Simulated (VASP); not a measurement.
# Hf8H (I-4m2) in VASP: further runs

Runs on Hf8H. Level: PBE. Tasks: single point.

Everything below comes from runs of VASP 6.6.1. Logs are shortened: lines on timing, memory, paths and dates and some standing lists are left out, and cuts for length are marked.

## (1) The cell of the first run

It takes space group I-4m2 (No. 119, tetragonal). Conventional cell: a = 6.395 Å, b = 6.395 Å, c = 9.059 Å, α = 90.00°, β = 90.00°, γ = 90.00°. Within 2.7 Å of Hf (site symmetry m) lie 1 H at 2.03 Å. Hf (site symmetry m) has 12 Hf at 3.16 to 3.24 Å and 3 H at 3.75 to 3.76 Å within 4.2 Å. H (site symmetry -4m2) has 4 Hf at 2.03 Å within 2.7 Å.

## (2) Single point, PBE

Contents of INCAR:

```
PREC = Accurate ; ENCUT = 520
EDIFF = 1E-6 ; ISMEAR = 0
SIGMA = 0.1 ; LREAL = False
LASPH = True ; NELM = 100
ALGO = Fast ; ISIF = 2
LWAVE = False ; LCHARG = False
GGA = PE ; NBANDS = 50
```

Contents of KPOINTS:

```
regular mesh
0
Gamma
  4 4 4
```

Contents of POSCAR:

```
Hf8H
1.0
    0.0000000000      4.5217916152      4.5217916152
    4.5295903605      0.0000000000      4.5217916152
    4.5295903605      4.5217916152      0.0000000000
Hf H
8 1
Direct
   -0.0131236641      0.0048286048      0.0048286048
   -0.0134843119      0.0051892526      0.5217793712
   -0.0134843119      0.5217793712      0.0051892526
   -0.0134083291      0.5106760110      0.5106760110
    0.5034664545      0.0048286048      0.0048286048
    0.4923630943      0.0049045876      0.5103692238
    0.4923630943      0.5103692238      0.0049045876
    0.4920563071      0.5106760110      0.5106760110
    0.1158435416      0.1341564584      0.1341564584
```

Potentials or basis: VASP PAW PBE potentials, release 64 (Hf_pv, H).

The run is started by

```
$ cat potpaw_PBE.64/Hf_pv/POTCAR potpaw_PBE.64/H/POTCAR > POTCAR
$ mpirun -np 1 vasp_std > vasp.out
```

OUTCAR:

```text
PREC = Accurate
   ENCUT = 520
   EDIFF = 1E-6
   ISMEAR = 0
   LREAL = False
   LASPH = True
   NELM = 100
   ISIF = 2
   GGA = PE

 ion  position               nearest neighbor table
   1  0.987  0.005  0.005-   9 2.03   5 3.09   2 3.09   3 3.09   4 3.20   4 3.20   6 3.20   7 3.20
                             7 3.20   6 3.20   5 3.30   3 3.31   2 3.31
   2  0.987  0.005  0.522-   9 2.03   3 3.09   5 3.09   1 3.09   6 3.20   6 3.20   8 3.20   4 3.20
                             4 3.20   8 3.20   3 3.30   5 3.31   1 3.31
   3  0.987  0.522  0.005-   9 2.03   2 3.09   5 3.09   1 3.09   7 3.20   7 3.20   8 3.20   4 3.20
                             4 3.20   8 3.20   2 3.30   5 3.31   1 3.31
   4  0.987  0.511  0.511-   8 3.16   7 3.16   6 3.16   1 3.20   1 3.20   3 3.20   2 3.20   3 3.20
                             2 3.20   8 3.23   6 3.24   7 3.24
   5  0.503  0.005  0.005-   9 2.03   1 3.09   3 3.09   2 3.09   8 3.20   8 3.20   7 3.20   6 3.20
                             6 3.20   7 3.20   1 3.30   2 3.31   3 3.31
   6  0.492  0.005  0.510-   7 3.16   4 3.16   8 3.16   2 3.20   2 3.20   5 3.20   1 3.20   1 3.20
                             5 3.20   7 3.23   8 3.24   4 3.24
   7  0.492  0.510  0.005-   6 3.16   4 3.16   8 3.16   3 3.20   3 3.20   5 3.20   1 3.20   1 3.20
                             5 3.20   6 3.23   8 3.24   4 3.24
   8  0.492  0.511  0.511-   4 3.16   6 3.16   7 3.16   5 3.20   5 3.20   2 3.20   3 3.20   2 3.20
                             3 3.20   4 3.23   6 3.24   7 3.24
   9  0.116  0.134  0.134-   2 2.03   3 2.03   5 2.03   1 2.03

  LATTYP: Found a body centered tetragonal cell.
 ALAT       =     6.3947790284
 C/A-ratio  =     1.4166526600

  Lattice vectors:

 A1 = (   4.5295903605,   0.0000000000,   4.5217916152)
 A2 = (   4.5295903605,   0.0000000000,  -4.5217916152)
 A3 = (  -4.5295903605,   4.5217916152,   0.0000000000)

Analysis of symmetry for initial positions (statically):
=====================================================================
 Subroutine PRICEL returns:
 Original cell was already a primitive cell.

 Routine SETGRP: Setting up the symmetry group for a
 body centered tetragonal supercell.

 Subroutine GETGRP returns: Found  8 space group operations
 (whereof  2 operations were pure point group operations)
 out of a pool of 16 trial point group operations.

The static configuration has the point symmetry C_1h.
 The point group associated with its full space group is D_2d.

Analysis of symmetry for dynamics (positions and initial velocities):
=====================================================================
 Subroutine PRICEL returns:
 Original cell was already a primitive cell.

 Routine SETGRP: Setting up the symmetry group for a
 body centered tetragonal supercell.

 Subroutine GETGRP returns: Found  8 space group operations
 (whereof  2 operations were pure point group operations)
 out of a pool of 16 trial point group operations.

The dynamic configuration has the point symmetry C_1h.
 The point group associated with its full space group is D_2d.

 Subroutine INISYM returns: Found  8 space group operations
 (whereof  2 operations are pure point group operations),
 and found     1 'primitive' translations

----------------------------------------------------------------------------------------

                                     Primitive cell

  volume of cell :     185.2294

  direct lattice vectors                    reciprocal lattice vectors
     0.000000000  4.521791615  4.521791615    -0.110385258  0.110575640  0.110575640
     4.529590361  0.000000000  4.521791615     0.110385258 -0.110575640  0.110575640
     4.529590361  4.521791615  0.000000000     0.110385258  0.110575640 -0.110575640

  length of vectors
     6.394779028  6.400295950  6.400295950     0.191412772  0.191412772  0.191412772

  position of ions in fractional coordinates (direct lattice)
     0.986876336  0.004828605  0.004828605
     0.986515688  0.005189253  0.521779371
     0.986515688  0.521779371  0.005189253
     0.986591671  0.510676011  0.510676011
     0.503466454  0.004828605  0.004828605
     0.492363094  0.004904588  0.510369224
     0.492363094  0.510369224  0.004904588
     0.492056307  0.510676011  0.510676011
     0.115843542  0.134156458  0.134156458

  ion indices of the primitive-cell ions
   primitive index   ion index
                 1           1
                 2           2
                 3           3
                 4           4
                 5           5
                 6           6
                 7           7
                 8           8
                 9           9

----------------------------------------------------------------------------------------

 KPOINTS: regular mesh

Automatic generation of k-mesh.
 Grid dimensions read from file:
 generate k-points for:    4    4    4

 Generating k-lattice:

  Cartesian coordinates                     Fractional coordinates (reciprocal lattice)
    -0.027596314  0.027643910  0.027643910     0.250000000  0.000000000  0.000000000
     0.027596314 -0.027643910  0.027643910     0.000000000  0.250000000  0.000000000
     0.027596314  0.027643910 -0.027643910     0.000000000  0.000000000  0.250000000

  Length of vectors
     0.047853193  0.047853193  0.047853193

  Shift w.r.t. Gamma in fractional coordinates (k-lattice)
     0.000000000  0.000000000  0.000000000

 Subroutine IBZKPT returns following result:
 ===========================================

 Found     13 irreducible k-points:

 Following reciprocal coordinates:
            Coordinates               Weight
  0.000000  0.000000  0.000000      1.000000
  0.250000  0.000000  0.000000      8.000000
  0.500000  0.000000  0.000000      4.000000
  0.250000  0.250000  0.000000      4.000000
  0.500000  0.250000  0.000000     16.000000
 -0.250000  0.250000  0.000000      8.000000
  0.500000  0.500000  0.000000      2.000000
  0.000000  0.250000  0.250000      2.000000
  0.500000  0.250000  0.250000      4.000000
 -0.250000  0.250000  0.250000      8.000000
 -0.250000  0.500000  0.250000      4.000000
  0.500000 -0.250000  0.250000      2.000000
  0.000000  0.500000  0.500000      1.000000
   k-points           NKPTS =     13   k-points in BZ     NKDIM =     13   number of bands    NBANDS=     50
   number of dos      NEDOS =    301   number of ions     NIONS =      9
   total plane-waves  NPLWV = 110592
   dimension x,y,z NGX =    48 NGY =   48 NGZ =   48
   dimension x,y,z NGXF=    96 NGYF=   96 NGZF=   96
   ions per type =               8   1
   NGX,Y,Z   is equivalent  to a cutoff of  12.48, 12.47, 12.47 a.u.
   NGXF,Y,Z  is equivalent  to a cutoff of  24.96, 24.94, 24.94 a.u.
 SYSTEM =  unknown system
   PREC   = accura    normal or accurate (medium, high low for compatibility)
   ISTART =      0    job   : 0-new  1-cont  2-samecut
   ICHARG =      2    charge: 1-file 2-atom 10-const
   ISPIN  =      1    spin polarized calculation?
   LNONCOLLINEAR =      F non collinear calculations
   LSORBIT =      F    spin-orbit coupling
   LASPH  =      T    aspherical Exc in radial PAW
   ENCUT  =  520.0 eV  38.22 Ry    6.18 a.u.  11.89 11.90 11.90*2*pi/ulx,y,z
   NELM   =    100;   NELMIN=  2; NELMDL= -5     # of ELM steps
   EDIFF  = 0.1E-05   stopping-criterion for ELM
   LREAL  =      F    real-space projection
   EDIFFG = 0.1E-04   stopping-criterion for IOM
   NSW    =      0    number of steps for IOM
   IBRION =     -1    ionic relax: 0-MD 1-quasi-New 2-CG
   NFREE  =      0    steps in history (QN), initial steepest desc. (CG)
   ISIF   =      2    stress and relaxation
   ISYM   =      2    0-nonsym 1-usesym 2-fastsym
   POTIM  = 0.5000    time-step for ionic-motion
   TEBEG  =    0.0;   TEEND  =   0.0 temperature during run
   PSTRESS=    0.0 pullay stress
   NELECT =      81.0000    total number of electrons
   NUPDOWN=      -1.0000    fix difference up-down
   EMIN   =  10.00;   EMAX   =-10.00  energy-range for DOS
   EFERMI =   0.00;   METHOD = LEGACY
   ISMEAR =     0;   SIGMA  =   0.10  broadening in eV -4-tet -1-fermi 0-gaus
   EFERMI_NEDOS =   21; number of points for ismear=-14 and -15
   IALGO  =     68    algorithm
   IMIX   =      4    mixing-type and parameters
     AMIX     =   0.40;   BMIX     =  1.00
     AMIX_MAG =   1.60;   BMIX_MAG =  1.00
  volume/ion in A,a.u.               =      20.58       138.89
  Fermi-wavevector in a.u.,A,eV,Ry     =   1.242605  2.348183 21.008316  1.544068
  Thomas-Fermi vector in A             =   2.376952
   LORBIT       =      0    0 simple, 1 ext, 2 COOP (PROOUT), +10 PAW based schemes
   GGA     = PE    functional components
   LHFCALC =     F    Hartree Fock is set to
   AEXX    =    0.0000 exact exchange contribution
   IVDW    =     0    specifies the selected vdW correction
   LEPSILON=     F    determine dielectric tensor
   LRPA    =     F    only Hartree local field effects (RPA)
 non-spin polarized calculation
 RMM-DIIS sequential band-by-band and
 Gauss-broadening in eV      SIGMA  =   0.10
  energy-cutoff  :      520.00
  volume of cell :      185.23
 maximum number of plane-waves:      5004
   NGX = 23   NGY = 23   NGZ = 23

 number of electron      81.0000001 magnetization

 Free energy of the ion-electron system (eV)
  ---------------------------------------------------
  ext. energy  EPLUGINS =         0.00000000
  ---------------------------------------------------
  free energy    TOTEN  =       -82.82883830 eV

  energy without entropy =      -82.76293617  energy(sigma->0) =      -82.79588724

 E-fermi :   4.5656     XC(G=0): -11.1883

 val. band max:        4.5514676868   @ k =   0.5000   0.5000   0.0000
 cond. band min:       4.5669680366   @ k =   0.0000   0.5000   0.5000
 fundamental gap:      0.0155003498
 Fermi energy:         4.5656081008

 k-point     1 :       0.0000    0.0000    0.0000
  band No.  band energies     occupation
      1     -26.3263      2.00000
      2     -26.2976      2.00000
      3     -26.2976      2.00000
      4     -26.2975      2.00000
      5     -26.2560      2.00000
      6     -26.2511      2.00000
[... 42 lines left out ...]
     49       5.9402      0.00000
     50       6.1241      0.00000
[... 634 lines left out ...]
     49       6.7757      0.00000
     50       6.8842      0.00000

------------------------ aborting loop because EDIFF is reached ----------------------------------------

  FORCE on cell =-STRESS in cart. coord.  units (eV):
  Direction    XX          YY          ZZ          XY          YZ          ZX
  --------------------------------------------------------------------------------------
  -------------------------------------------------------------------------------------
  Total       -0.6085973     -0.5441094     -0.5441094      0.0000000      0.0000000     -0.0000000
  in kB       -5.2641782     -4.7063781     -4.7063781      0.0000000      0.0000000     -0.0000000
  external PRESSURE =      -4.8923115 kB  Pullay stress =       0.0000000 kB

 VOLUME and BASIS-vectors are now :
 -----------------------------------------------------------------------------
  energy-cutoff  :      520.00
  volume of cell :      185.23
      direct lattice vectors                 reciprocal lattice vectors
     0.000000000  4.521791615  4.521791615    -0.110385258  0.110575640  0.110575640
     4.529590361  0.000000000  4.521791615     0.110385258 -0.110575640  0.110575640
     4.529590361  4.521791615  0.000000000     0.110385258  0.110575640 -0.110575640

 POSITION                                       TOTAL-FORCE (eV/Angst)
 -----------------------------------------------------------------------------------
      0.04374      4.48428      4.48428        -0.000546     -0.003540     -0.003540
      2.38695      6.82020      4.48428         0.000546      0.003540     -0.003540
      2.38695      4.48428      6.82020         0.000546     -0.003540      0.003540
      4.62631      6.77033      6.77033         0.004575     -0.004380     -0.004380
      0.04374      2.29840      2.29840        -0.000546      0.003540      0.003540
      2.33398      4.53415      2.24854        -0.004575      0.004380     -0.004380
      2.33398      2.24854      4.53415        -0.004575     -0.004380      0.004380
      4.62631      4.53415      4.53415         0.004575      0.004380      0.004380
      1.21535      1.13045      1.13045        -0.000000      0.000000      0.000000
 -----------------------------------------------------------------------------------
    total drift:                               -0.000006     -0.000000     -0.000000

  FREE ENERGIE OF THE ION-ELECTRON SYSTEM (eV)
  ---------------------------------------------------
  free  energy   TOTEN  =       -82.8288382994 eV

  energy  without entropy=      -82.7629361742  energy(sigma->0) =      -82.79588724
```

It took 2.1 min on 1 thread of AMD EPYC 9R45 (Zen 5), shared host; peak memory 0.33 GiB.

What came out:

```yaml
Free_energy: -82.8288 eV
Pressure: -0.5 GPa
Largest_force: 0.008 eV/Å
Band_gap_on_the_k_mesh: zero (an odd number of electrons rules out a gap without spin polarisation)
```

Forces on the atoms (eV/Å):
```
Hf  -0.001 -0.004 -0.004
Hf   0.001  0.004 -0.004
Hf   0.001 -0.004  0.004
Hf   0.005 -0.004 -0.004
Hf  -0.001  0.004  0.004
Hf  -0.005  0.004 -0.004
Hf  -0.005 -0.004  0.004
Hf   0.005  0.004  0.004
H    0.000  0.000  0.000
```

Caveat: spin-orbit coupling is left out, which moves the levels of the heavy elements.

## (3) Single point, PBE

This run uses another cell than the first one, of 20.48 Å³/atom.

Contents of INCAR:

```
SYSTEM = Hf8H
  PREC = Accurate
  ENCUT = 520
  EDIFF = 1E-6
  ISMEAR = 0
  SIGMA = 0.1
  LREAL = .False.
  LASPH = .True.
  NELM = 100
  ALGO = Fast
  ISIF = 2
  LWAVE = .False.
  LCHARG = .False.
  GGA = PE
  NBANDS = 50
```

Contents of KPOINTS:

```
regular mesh
0
Gamma
  6 6 6
  0 0 0
```

Contents of POSCAR:

```
Hf8H
1.0
    0.0000000000      4.5150507622      4.5150507622
    4.5200123028      0.0000000000      4.5150507622
    4.5200123028      4.5150507622      0.0000000000
Hf H
8 1
Direct
   -0.0131364870      0.0050253222      0.0050253222
   -0.0132875946      0.0051764297      0.5213987594
   -0.0132875946      0.5213987594      0.0051764297
   -0.0127802701      0.5104308904      0.5104308904
    0.5030858427      0.0050253222      0.0050253222
    0.4921179737      0.0055326466      0.5102314060
    0.4921179737      0.5102314060      0.0055326466
    0.4919184893      0.5104308904      0.5104308904
    0.1158435416      0.1341564584      0.1341564584
```

Potentials or basis: VASP PAW PBE potentials, release 64 (Hf_pv, H).

The run is started by

```
$ cat potpaw_PBE.64/Hf_pv/POTCAR potpaw_PBE.64/H/POTCAR > POTCAR
$ mpirun -np 1 vasp_std > vasp.out
```

Run time: 4.5 min. Hardware: 1 thread of AMD EPYC 9R45 (Zen 5), shared host; peak memory 0.41 GiB.

It converged, with:

```
Free energy            : -82.8902 eV
Pressure               : -0.4 GPa
Largest force          : 0.019 eV/Å
Band gap on the k mesh : zero (an odd number of electrons rules out a gap without spin polarisation)
```

Forces on the atoms (eV/Å):
```
Hf   0.011  0.011  0.011
Hf  -0.011 -0.011  0.011
Hf  -0.011  0.011 -0.011
Hf  -0.001  0.000  0.000
Hf   0.011 -0.011 -0.011
Hf   0.001  0.000  0.000
Hf   0.001  0.000  0.000
Hf  -0.001  0.000  0.000
H    0.000  0.000  0.000
```

Levels at points of the mesh, in eV from the Fermi level:
| k point | band 38 | band 39 | band 40 | band 41 | band 42 | band 43 |
| --- | --- | --- | --- | --- | --- | --- |
| (0.00, 0.00, 0.00) | 0.41 | 0.41 | 1.11 | 1.12 | 1.13 | 1.16 |
| (0.50, 0.00, 0.00) | -1.10 | -0.44 | 0.04 | 0.24 | 0.25 | 0.26 |
| (0.50, 0.50, 0.00) | -0.38 | -0.37 | -0.37 | -0.37 | -0.33 | -0.06 |
| (0.00, 0.50, 0.50) | -0.38 | -0.38 | -0.38 | -0.37 | -0.33 | -0.06 |

Caveat: spin-orbit coupling is left out, which moves the levels of the heavy elements.
